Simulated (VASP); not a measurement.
A run of VASP 6.6.1:

INCAR

```
SYSTEM = Li2Pd
PREC = Accurate
ENCUT = 520
EDIFF = 1E-6
ISMEAR = -1
SIGMA = 0.08
LREAL = .FALSE.
LASPH = .TRUE.
NELM = 100
ALGO = Normal
ISIF = 2
LWAVE = .FALSE.
LCHARG = .FALSE.
NBANDS = 15
```

File KPOINTS:

```
Automatic mesh
0
G
  11 11 15
  0 0 0
```

Contents of POSCAR:

```
Li2Pd
1.0
    4.2267001844     -0.0211335009     -0.0211335009
   -2.1316522409      3.6709964844     -0.0077353982
   -0.0136595000     -0.0136595000      2.7319000000
Li Pd
2 1
Direct
    0.3333333333      0.6666666667      0.5000000000
    0.6666666667      0.3333333333      0.5000000000
    0.0000000000      0.0000000000      0.0000000000
```

Potentials or basis: VASP PAW LDA potentials, release 64 (Li_sv, Pd).

The run is started by

```bash
$ cat potpaw_LDA.64/Li_sv/POTCAR potpaw_LDA.64/Pd/POTCAR > POTCAR
$ mpirun -np 1 vasp_std > vasp.out
```

Hardware: 1 thread of AMD EPYC 9R45 96-Core Processor (Zen 5) (shared host).

**Question.** How long does it take, and how much memory?

**Answer.** Run time: 3 min on 1 thread of AMD EPYC 9R45 96-Core Processor (Zen 5), on a shared host, peak memory 0.56 GiB. Counts: scf iterations 12, k points 908.
